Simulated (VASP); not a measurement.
# MgS (I4/mmm) in VASP: a series of runs, part 2 of 2

VASP 6.6.1.

### 4 Single point, LDA

Input file INCAR:

```
SYSTEM = MgS
PREC = Accurate
ENCUT = 600
EDIFF = 1E-6
ISMEAR = 0
SIGMA = 0.01
LREAL = .FALSE.
LASPH = .TRUE.
NELM = 120
ALGO = Normal
ISIF = 2
LWAVE = .FALSE.
LCHARG = .FALSE.
NBANDS = 11
GGA_COMPAT = .FALSE.
```

Input file KPOINTS:

```
Automatic mesh
0
G
  6 6 6
  0 0 0
```

Input file POSCAR:

```
MgS
1.0
    0.0000000000      2.5392929386      2.5785876537
    2.5392929386      0.0000000000      2.5785876537
    2.5392929386      2.5392929386      0.0000000000
Mg S
1 1
Direct
    0.0000000000      0.0000000000      0.0000000000
    0.5000000000      0.5000000000      0.5000000000
```

Potentials or basis: VASP PAW LDA potentials, release 64 (Mg, S).

Command:

```bash
cat potpaw_LDA.64/Mg/POTCAR potpaw_LDA.64/S/POTCAR > POTCAR
mpirun -np 1 vasp_std > vasp.out
```

OUTCAR:

```text
SYSTEM = MgS
   PREC = Accurate
   ENCUT = 600
   EDIFF = 1E-6
   ISMEAR = 0
   LREAL = .FALSE.
   LASPH = .TRUE.
   NELM = 120
   ISIF = 2

 ion  position               nearest neighbor table
   1  0.000  0.000  0.000-   2 2.54   2 2.54   2 2.54   2 2.54   2 2.58   2 2.58
   2  0.500  0.500  0.500-   1 2.54   1 2.54   1 2.54   1 2.54   1 2.58   1 2.58

  LATTYP: Found a body centered tetragonal cell.
 ALAT       =     3.5911025126
 C/A-ratio  =     1.4360980477

  Lattice vectors:

 A1 = (  -2.5392929386,   0.0000000000,   2.5785876537)
 A2 = (   2.5392929386,   0.0000000000,   2.5785876537)
 A3 = (   0.0000000000,   2.5392929386,  -2.5785876537)

Analysis of symmetry for initial positions (statically):
=====================================================================
 Subroutine PRICEL returns:
 Original cell was already a primitive cell.

 Routine SETGRP: Setting up the symmetry group for a
 body centered tetragonal supercell.

 Subroutine GETGRP returns: Found 16 space group operations
 (whereof 16 operations were pure point group operations)
 out of a pool of 16 trial point group operations.

[... 174 lines left out ...]
      3       4.0940      2.00000
      4       4.1601      2.00000
      5       8.0738      0.00000
      6      11.7994      0.00000
      7      11.9648      0.00000
      8      11.9648      0.00000
      9      14.3256      0.00000
     10      14.5483      0.00000
     11      16.6019      0.00000
[... 309 lines left out ...]
 k-point    24 :       0.5000    0.0000    0.3333
  band No.  band energies     occupation
      1      -7.0648      2.00000
      2      -0.1307      2.00000
      3       1.5621      2.00000
      4       2.4966      2.00000
      5       7.6797      0.00000
      6       9.5452      0.00000
      7      14.3070      0.00000
      8      14.5178      0.00000
      9      17.2694      0.00000
     10      19.0166      0.00000
     11      20.3842      0.00000

 [... further k-points ...]

------------------------ aborting loop because EDIFF is reached ----------------------------------------

  FORCE on cell =-STRESS in cart. coord.  units (eV):
  Direction    XX          YY          ZZ          XY          YZ          ZX
  --------------------------------------------------------------------------------------
  -------------------------------------------------------------------------------------
  Total        0.2884016      0.2884016     -0.1191759      0.0000000      0.0000000      0.0000000
  in kB       13.8953884     13.8953884     -5.7419797      0.0000000      0.0000000      0.0000000
  external PRESSURE =       7.3495990 kB  Pullay stress =       0.0000000 kB

 VOLUME and BASIS-vectors are now :
 -----------------------------------------------------------------------------
  energy-cutoff  :      600.00
  volume of cell :       33.25
      direct lattice vectors                 reciprocal lattice vectors
     0.000000000  2.539292939  2.578587654    -0.196905206  0.196905206  0.193904597
     2.539292939  0.000000000  2.578587654     0.196905206 -0.196905206  0.193904597
     2.539292939  2.539292939  0.000000000     0.196905206  0.196905206 -0.193904597

 POSITION                                       TOTAL-FORCE (eV/Angst)
 -----------------------------------------------------------------------------------
      0.00000      0.00000      0.00000         0.000000      0.000000      0.000000
      2.53929      2.53929      2.57859         0.000000     -0.000000      0.000000
 -----------------------------------------------------------------------------------
    total drift:                               -0.000000     -0.000000      0.000000

  FREE ENERGIE OF THE ION-ELECTRON SYSTEM (eV)
  ---------------------------------------------------
  free  energy   TOTEN  =        -9.5867463850 eV

  energy  without entropy=       -9.5867463850  energy(sigma->0) =       -9.58674639
```

OSZICAR:

```text
N       E                     dE             d eps       ncg     rms          rms(c)
DAV:   1     0.239442298841E+02    0.23944E+02   -0.40007E+03   660   0.674E+02
DAV:   2    -0.852162879249E+01   -0.32466E+02   -0.30497E+02   835   0.108E+02
DAV:   3    -0.100008256730E+02   -0.14792E+01   -0.14772E+01   830   0.245E+01
DAV:   4    -0.100091161482E+02   -0.82905E-02   -0.82891E-02   817   0.214E+00
DAV:   5    -0.100091764711E+02   -0.60323E-04   -0.60322E-04   807   0.185E-01    0.467E+00
DAV:   6    -0.964070322699E+01    0.36847E+00   -0.77108E-01   762   0.346E+00    0.361E+00
DAV:   7    -0.959164168231E+01    0.49062E-01   -0.19140E-01   783   0.184E+00    0.222E+00
DAV:   8    -0.958708214815E+01    0.45595E-02   -0.10911E-02   732   0.579E-01    0.858E-01
DAV:   9    -0.958677212515E+01    0.31002E-03   -0.56175E-04   793   0.125E-01    0.367E-01
DAV:  10    -0.958675127540E+01    0.20850E-04   -0.53926E-05   780   0.358E-02    0.141E-01
DAV:  11    -0.958674634477E+01    0.49306E-05   -0.24446E-05   780   0.216E-02    0.159E-02
DAV:  12    -0.958674638502E+01   -0.40245E-07   -0.26822E-07   447   0.370E-03
   1 F= -.95867464E+01 E0= -.95867464E+01  d E =-.280373E-34
```

stdout:

```text
POSCAR found type information on POSCAR MgS
 POSCAR found :  2 types and       2 ions
 scaLAPACK will be used
 LDA part: xc-table for (Slater(with rela. corr.)+CA(PZ))
 , standard interpolation
 POSCAR, INCAR and KPOINTS ok, starting setup
 FFT: planning ... GRIDC
 FFT: planning ... GRID_SOFT
 FFT: planning ... GRID
 WAVECAR not read
 entering main loop
```

Wall time 14 s (1 thread of Intel Xeon 8481C, shared host); peak memory 0.15 GiB.

What came out:

```
Free energy            : -9.5867 eV
Pressure               : 0.7 GPa
Band gap on the k mesh : 2.60 eV (least direct gap 3.91 eV)
```

Levels at points of the mesh, in eV from the valence-band top:
| k point | band 1 | band 2 | band 3 | band 4 | band 5 | band 6 | band 7 | band 8 |
| --- | --- | --- | --- | --- | --- | --- | --- | --- |
| (0.00, 0.00, 0.00) | -13.03 | -0.07 | -0.07 | 0.00 | 3.91 | 7.64 | 7.80 | 7.80 |
| (0.50, 0.00, 0.00) | -11.54 | -5.27 | -0.73 | -0.68 | 4.41 | 6.68 | 6.85 | 10.42 |
| (0.50, 0.50, 0.00) | -11.16 | -4.62 | -1.84 | -1.84 | 2.70 | 4.06 | 12.21 | 12.85 |
| (0.50, 0.00, 0.50) | -11.09 | -4.60 | -1.98 | -1.84 | 2.60 | 4.00 | 12.37 | 12.88 |

A k mesh can miss the band edges.

### 5 Summary

```csv
cell,smearing,gap on the mesh (eV),pressure (GPa)
"a = 3.620, b = 3.620, c = 3.591 Å, angles 60.3, 60.3, 59.5°, 2 atoms",gaussian 0.02 eV,2.60,0.7
"a = 3.619, b = 3.619, c = 3.591 Å, angles 60.3, 60.3, 59.5°, 2 atoms",gaussian 0.02 eV,2.60,0.7
"a = 3.619, b = 3.619, c = 3.591 Å, angles 60.3, 60.3, 59.5°, 2 atoms",gaussian 0.01 eV,2.60,0.7
```

Alike in all rows: task single point; level LDA; potentials or basis VASP PAW LDA potentials, release 64 (Mg, S); no spin polarisation; k mesh 6 × 6 × 6; cutoff (eV) 600.

Total energies depend on the potentials used, so only differences within one code and one set of settings carry meaning.
